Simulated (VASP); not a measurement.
# Ge (P6_522) in VASP: relaxation of cell and atoms with PBE

Aim: the relaxation of cell and atoms of Ge with PBE.

All numbers are computed with VASP 6.6.1; they aren't measurements. Logs are shortened: lines on timing, memory, paths and dates and some standing lists are left out, and cuts for length are marked.

**1. The cell of the first run**

Symmetry: P6_522, No. 179, hexagonal system. The conventional cell has a = 7.636 Å, b = 7.636 Å, c = 5.189 Å, α = 90.00°, β = 90.00°, γ = 120.00°. Ge (site symmetry 2) has 4 Ge at 2.38 to 2.39 Å within 3.1 Å. Ge (site symmetry 2) has 4 Ge at 2.39 to 2.44 Å within 3.2 Å.

The cell was generated, and may not be a known phase.

**2. Relaxation of cell and atoms, PBE**

Contents of INCAR:

```
ALGO     = Normal         # electronic algorithm
EDIFF    = 1E-7           # SCF threshold, eV
EDIFFG   = -0.04          # ionic threshold
ENCUT    = 600            # plane-wave cutoff, eV
GGA      = PE             # functional
IBRION   = 2              # ionic algorithm
ISIF     = 3              # what is computed and relaxed
ISMEAR   = 0              # smearing method
LASPH    = T              # aspherical terms in the spheres
LCHARG   = F              # write CHGCAR
LREAL    = F              # projectors in reciprocal space
LWAVE    = F              # write WAVECAR
NELM     = 80             # most SCF steps
NSW      = 90             # ionic steps
PREC     = Accurate       # precision mode
SIGMA    = 0.1            # smearing width, eV
```

Contents of KPOINTS:

```
k-points
0
Gamma
  3 3 4
```

Contents of POSCAR:

```
Ge
1.0
    7.6356383600      0.0000000000      0.0000000000
   -3.8178191800      6.6126568000      0.0000000000
    0.0000000000      0.0000000000      5.1886425500
Ge
12
Direct
    0.2898411700      0.0000000000      0.0000000000
    0.0000000000      0.2898411700      0.6666666700
    0.7101588300      0.7101588300      0.3333333300
    0.7101588300      0.0000000000      0.5000000000
    0.0000000000      0.7101588300      0.1666666700
    0.2898411700      0.2898411700      0.8333333300
    0.4082289600      0.8164579300      0.7500000000
    0.1835420700      0.5917710400      0.4166666700
    0.4082289600      0.5917710400      0.0833333300
    0.5917710400      0.1835420700      0.2500000000
    0.8164579300      0.4082289600      0.9166666700
    0.5917710400      0.4082289600      0.5833333300
```

Potentials or basis: VASP PAW PBE potentials, release 64 (Ge_d).

Launch:

```console
> cat potpaw_PBE.64/Ge_d/POTCAR > POTCAR
> mpirun -np 1 vasp_std > vasp.out
```

OUTCAR:

```text
EDIFF = 1E-7
   EDIFFG = -0.04
   ENCUT = 600
   GGA = PE
   IBRION = 2
   ISIF = 3
   ISMEAR = 0
   LASPH = T
   LREAL = F
   NELM = 80
   NSW = 90
   PREC = Accurate

 ion  position               nearest neighbor table
   1  0.290  0.000  0.000-   5 2.38   6 2.38   7 2.39  10 2.39
   2  0.000  0.290  0.667-   6 2.38   4 2.38  11 2.39   8 2.39
   3  0.710  0.710  0.333-   5 2.38   4 2.38   9 2.39  12 2.39
   4  0.710  0.000  0.500-   2 2.38   3 2.38  10 2.39   7 2.39
   5  0.000  0.710  0.167-   3 2.38   1 2.38   8 2.39  11 2.39
   6  0.290  0.290  0.833-   2 2.38   1 2.38  12 2.39   9 2.39
   7  0.408  0.816  0.750-   1 2.39   4 2.39   8 2.44   9 2.44
   8  0.184  0.592  0.417-   5 2.39   2 2.39   7 2.44   9 2.44
   9  0.408  0.592  0.083-   3 2.39   6 2.39   7 2.44   8 2.44
  10  0.592  0.184  0.250-   4 2.39   1 2.39  11 2.44  12 2.44
  11  0.816  0.408  0.917-   2 2.39   5 2.39  10 2.44  12 2.44
  12  0.592  0.408  0.583-   6 2.39   3 2.39  10 2.44  11 2.44

  LATTYP: Found a hexagonal cell.
 ALAT       =     7.6356383600
 C/A-ratio  =     0.6795296353

  Lattice vectors:

 A1 = (   7.6356383600,   0.0000000000,   0.0000000000)
 A2 = (  -3.8178191800,   6.6126568000,   0.0000000000)
 A3 = (   0.0000000000,   0.0000000000,   5.1886425500)

Analysis of symmetry for initial positions (statically):
=====================================================================
 Subroutine PRICEL returns:
 Original cell was already a primitive cell.

 Routine SETGRP: Setting up the symmetry group for a
 hexagonal supercell.

 Subroutine GETGRP returns: Found 12 space group operations
 (whereof  2 operations were pure point group operations)
 out of a pool of 24 trial point group operations.

The static configuration has the point symmetry C_2 .
 The point group associated with its full space group is D_6 .

Analysis of symmetry for dynamics (positions and initial velocities):
=====================================================================
 Subroutine PRICEL returns:
 Original cell was already a primitive cell.

 Routine SETGRP: Setting up the symmetry group for a
 hexagonal supercell.

 Subroutine GETGRP returns: Found 12 space group operations
 (whereof  2 operations were pure point group operations)
 out of a pool of 24 trial point group operations.

The dynamic configuration has the point symmetry C_2 .
 The point group associated with its full space group is D_6 .

 Subroutine INISYM returns: Found 12 space group operations
 (whereof  2 operations are pure point group operations),
 and found     1 'primitive' translations
[... 121 lines left out ...]
  Fermi-wavevector in a.u.,A,eV,Ry     =   1.411734  2.667791 27.116317  1.992993
  Thomas-Fermi vector in A             =   2.533555
   LORBIT       =      0    0 simple, 1 ext, 2 COOP (PROOUT), +10 PAW based schemes
   GGA     = PE    functional components
   LHFCALC =     F    Hartree Fock is set to
   AEXX    =    0.0000 exact exchange contribution
   IVDW    =     0    specifies the selected vdW correction
   LEPSILON=     F    determine dielectric tensor
   LRPA    =     F    only Hartree local field effects (RPA)
 conjugate gradient relaxation of ions
 non-spin polarized calculation
 Gauss-broadening in eV      SIGMA  =   0.10
  energy-cutoff  :      600.00
  volume of cell :      261.98
 maximum number of plane-waves:      8793
 NGX is ok and might be reduce to    64

--------------------------------------- Ionic step        1  -------------------------------------------

 number of electron     168.0000055 magnetization

 Free energy of the ion-electron system (eV)
  ---------------------------------------------------
  ext. energy  EPLUGINS =         0.00000000
  ---------------------------------------------------
  free energy    TOTEN  =       -51.94670588 eV

  energy without entropy =      -51.94670588  energy(sigma->0) =      -51.94670588

 E-fermi :   5.1331     XC(G=0): -10.0096

 val. band max:        4.6355063418   @ k =   0.3333   0.3333   0.0000
 cond. band min:       5.6331241191   @ k =   0.0000   0.0000   0.2500
 fundamental gap:      0.9976177774
 Fermi energy:         5.1330652691

 k-point     1 :       0.0000    0.0000    0.0000
  band No.  band energies     occupation
      1     -19.7097      2.00000
      2     -19.6988      2.00000
      3     -19.6724      2.00000
      4     -19.6724      2.00000
      5     -19.6638      2.00000
      6     -19.6638      2.00000
[... 880 lines left out ...]
     95       9.4646      0.00000
     96       9.4646      0.00000
 [bands above 96 left out]

------------------------ aborting loop because EDIFF is reached ----------------------------------------

  FORCE on cell =-STRESS in cart. coord.  units (eV):
  Direction    XX          YY          ZZ          XY          YZ          ZX
  --------------------------------------------------------------------------------------
  -------------------------------------------------------------------------------------
  Total       15.5452442     15.5452442     16.1816015      0.0000000     -0.0000000      0.0000000
  in kB       95.0677123     95.0677125     98.9593872      0.0000000     -0.0000000      0.0000000
  external PRESSURE =      96.3649373 kB  Pullay stress =       0.0000000 kB
[... 217 lines left out ...]
--------------------------------------- Ionic step        6  -------------------------------------------

 number of electron     168.0000078 magnetization

 Free energy of the ion-electron system (eV)
  ---------------------------------------------------
  ext. energy  EPLUGINS =         0.00000000
  ---------------------------------------------------
  free energy    TOTEN  =       -52.91491912 eV

  energy without entropy =      -52.91491912  energy(sigma->0) =      -52.91491912

 E-fermi :   3.9120     XC(G=0):  -9.3869

 val. band max:        3.4510796499   @ k =   0.3333   0.3333   0.0000
 cond. band min:       4.3536476033   @ k =   0.3333   0.3333   0.0000
 fundamental gap:      0.9025679533
 Fermi energy:         3.9119685600

 k-point     1 :       0.0000    0.0000    0.0000
  band No.  band energies     occupation
      1     -20.7363      2.00000
      2     -20.7350      2.00000
      3     -20.7147      2.00000
      4     -20.7147      2.00000
      5     -20.7051      2.00000
      6     -20.7051      2.00000
[... 880 lines left out ...]
     95       7.8867      0.00000
     96       7.8867      0.00000
 [bands above 96 left out]

------------------------ aborting loop because EDIFF is reached ----------------------------------------

  FORCE on cell =-STRESS in cart. coord.  units (eV):
  Direction    XX          YY          ZZ          XY          YZ          ZX
  --------------------------------------------------------------------------------------
  -------------------------------------------------------------------------------------
  Total       -0.1084800     -0.1084800     -0.2539687      0.0000000     -0.0000000     -0.0000000
  in kB       -0.5812108     -0.5812108     -1.3607049      0.0000000     -0.0000000     -0.0000000
  external PRESSURE =      -0.8410422 kB  Pullay stress =       0.0000000 kB
[... 27 lines left out ...]
  FREE ENERGIE OF THE ION-ELECTRON SYSTEM (eV)
  ---------------------------------------------------
  free  energy   TOTEN  =       -52.9149191244 eV

  energy  without entropy=      -52.9149191244  energy(sigma->0) =      -52.91491912

 reached required accuracy - stopping structural energy minimisation
```

Wall time 88 min (1 thread of Oxide Virtual Turin-like, shared host); peak memory 0.51 GiB.

Results:

```
Free energy                           : -52.9149 eV
Relaxed volume                        : 24.92 Å³/atom
Relaxed cell                          : a = 7.921 Å, b = 7.921 Å, c = 5.504 Å, α = 90.00°, β = 90.00°, γ = 120.00°
Space group after relaxing (to 0.1 Å) : P6_522 (No. 179)
Energy gained by relaxing             : 80.7 meV/atom
Ionic steps                           : 6
Pressure after relaxing               : -0.1 GPa
Largest force after relaxing          : 0.034 eV/Å
Band gap on the k mesh                : 0.90 eV
```

Forces on the atoms (eV/Å):
```
Ge  -0.030  0.000  0.000
Ge   0.015 -0.026  0.000
Ge   0.015  0.026  0.000
Ge   0.030  0.000  0.000
Ge  -0.015  0.026  0.000
Ge  -0.015 -0.026  0.000
Ge   0.000 -0.034  0.000
Ge   0.029  0.017  0.000
Ge  -0.029  0.017  0.000
Ge   0.000  0.034  0.000
Ge  -0.029 -0.017  0.000
Ge   0.029 -0.017  0.000
```

The path:
```tsv
step	energy change (eV)	largest force (eV/Å)	pressure (GPa)	volume (Å³)
1	0.0000	0.3871	9.64	261.98
2	-0.7777	0.2943	-2.84	314.99
3	-0.9505	0.1296	0.08	296.93
4	-0.9503	0.1379	-0.04	297.66
5	-0.9618	0.0785	-0.07	298.15
6	-0.9682	0.0337	-0.08	299.04
```

Final structure:
```
CELL_PARAMETERS angstrom
7.92056 0.00000 0.00000
-3.96028 6.85941 0.00000
0.00000 0.00000 5.50407
ATOMIC_POSITIONS crystal
Ge 0.29027 0.00000 0.00000
Ge 0.00000 0.29027 0.66667
Ge 0.70973 0.70973 0.33333
Ge 0.70973 0.00000 0.50000
Ge 0.00000 0.70973 0.16667
Ge 0.29027 0.29027 0.83333
Ge 0.40817 0.81633 0.75000
Ge 0.18367 0.59183 0.41667
Ge 0.40817 0.59183 0.08333
Ge 0.59183 0.18367 0.25000
Ge 0.81633 0.40817 0.91667
Ge 0.59183 0.40817 0.58333
```

A k mesh can miss the band edges.
